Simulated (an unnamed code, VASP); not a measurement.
**Al24H2N24O in VASP and in the unnamed code**

```
Al N O H
1.0
     9.33600    0.00000    0.00000
     0.00000    9.96400    0.00000
     0.00000    0.00000   19.09343
Al N O H
24 24 1 2
Direct
  0.16667 0.00000 0.13093
  0.00000 0.25000 0.17799
  0.99999 0.00295 0.27752
  0.16875 0.26482 0.30761
  0.16667 0.50000 0.13093
  0.00000 0.75000 0.17799
  0.00001 0.50125 0.27827
  0.16700 0.76678 0.30684
  0.50000 0.00000 0.13093
  0.33333 0.25000 0.17799
  0.33264 0.00615 0.27664
  0.49998 0.24847 0.32399
  0.50000 0.50000 0.13093
  0.33333 0.75000 0.17799
  0.32919 0.50069 0.27462
  0.49999 0.77062 0.30509
  0.83333 0.00000 0.13093
  0.66667 0.25000 0.17799
  0.66735 0.00615 0.27665
  0.83125 0.26492 0.30760
  0.83333 0.50000 0.13093
  0.66667 0.75000 0.17799
  0.67079 0.50071 0.27462
  0.83302 0.76672 0.30683
  0.16667 0.18850 0.13093
  0.00000 0.43850 0.17799
  0.99998 0.19212 0.27677
  0.16720 0.44229 0.31720
  0.16667 0.68850 0.13093
  0.00000 0.93850 0.17799
  0.00003 0.69073 0.27652
  0.16724 0.94318 0.31613
  0.50000 0.18850 0.13093
  0.33333 0.43850 0.17799
  0.33524 0.19452 0.27465
  0.50001 0.44038 0.31678
  0.50000 0.68850 0.13093
  0.33333 0.93850 0.17799
  0.33430 0.68975 0.27680
  0.49998 0.94604 0.31569
  0.83333 0.18850 0.13093
  0.66667 0.43850 0.17799
  0.66478 0.19453 0.27468
  0.83279 0.44239 0.31721
  0.83333 0.68850 0.13093
  0.66667 0.93850 0.17799
  0.66568 0.68975 0.27680
  0.83276 0.94312 0.31611
  0.49980 0.21829 0.41377
  0.49987 0.12442 0.42688
  0.50000 0.47017 0.36831
```

Alike in both runs: task single point; functional HSE06; dispersion D3(BJ); k mesh 1 × 1 × 1; occupations gaussian, width 0.03 eV; no spin polarisation.

```csv
,VASP,unnamed code
version,VASP 6.6.1,unnamed code
potentials or method,"VASP PAW PBE potentials, release 64 (Al, N, O, H)","scalar-relativistic, plane waves, PAW"
plane-wave cutoff (eV),520,420
valence electrons in the cell,200,200
```

|  | VASP | unnamed code | unnamed code less VASP |
| --- | --- | --- | --- |
| gap on the k mesh at the Fermi level (eV) | 2.49 | 2.49 | -0.003 |

How long it took:

|  | VASP | unnamed code |
| --- | --- | --- |
| wall time | not given | 32 s |
| run on | 1 core | 8 threads |
| processor | Intel Xeon Platinum 8259CL (Skylake/Cascade Lake) | Arm Neoverse V2 |
| launch command | `mpirun -np 1 vasp_gam > vasp.out` | `dft run input.yaml --threads 8 --pin off --max-ram 15360MiB --backend cpu --events-out ev --progress --plain --runs-dir out` |

Each time is that of a single run on a host shared with other jobs, which can slow it. A time includes anything else that the run computed. The unnamed code was a development build. These times show the scale of the cost.
